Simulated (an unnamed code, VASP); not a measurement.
## TiRe3 in VASP and in the unnamed code

```
CELL_PARAMETERS angstrom
3.91628 0.00000 0.00000
0.00000 3.91628 0.00000
0.00000 0.00000 3.91628
ATOMIC_POSITIONS crystal
Ti 0.00000 0.00000 0.00000
Re 0.00000 0.50000 0.50000
Re 0.50000 0.00000 0.50000
Re 0.50000 0.50000 0.00000
```

Alike in both runs: functional r2SCAN; k mesh 4 × 4 × 4; occupations gaussian, width 0.1 eV; no spin polarisation.

The unnamed code relaxed the structure, and its values are those at the end. VASP's run is a single point on that final structure, the one shown.

|  | VASP | unnamed code |
| --- | --- | --- |
| version | VASP 6.6.1 | unnamed code |
| potentials or method | VASP PAW PBE potentials, release 64 (Ti_sv, Re) | scalar-relativistic, plane waves, PAW |
| plane-wave cutoff (eV) | 520 | 500 |
| valence electrons in the cell | 33 | 57 |

The unnamed code gave:

| Item | Value |
| --- | --- |
| gap on the k mesh at the Fermi level (eV) | none |
| pressure (GPa) | -0.2 |

**Question.** Estimate VASP's values.

**Answer.** gap on the k mesh at the Fermi level (eV): none; pressure (GPa): 0.1.

VASP's potentials were made for PBE, not for r2SCAN. A gap of «none» marks a metal or a gap that the smearing closes. With one functional, cell and mesh, what is left measures potentials, basis and numerics. VASP's potentials hold 33 valence electrons a cell and the unnamed code's 57, so a difference there can come from the potentials and not from the codes.

The k mesh is coarse, so the values compare programs but aren't converged. Neither program's run includes spin-orbit coupling.

Time and hardware:

- unnamed code: 20 s of wall time on 1 thread of an Arm Neoverse V2, started by `dft run input.yaml --threads 1 --pin off --max-ram 2560MiB --backend cpu --events-out ev --progress --plain --runs-dir out`.

Each time is that of a single run on a host shared with other jobs, which can slow it. The unnamed code's time covers its whole relaxation, of 5 steps. The unnamed code was a development build.
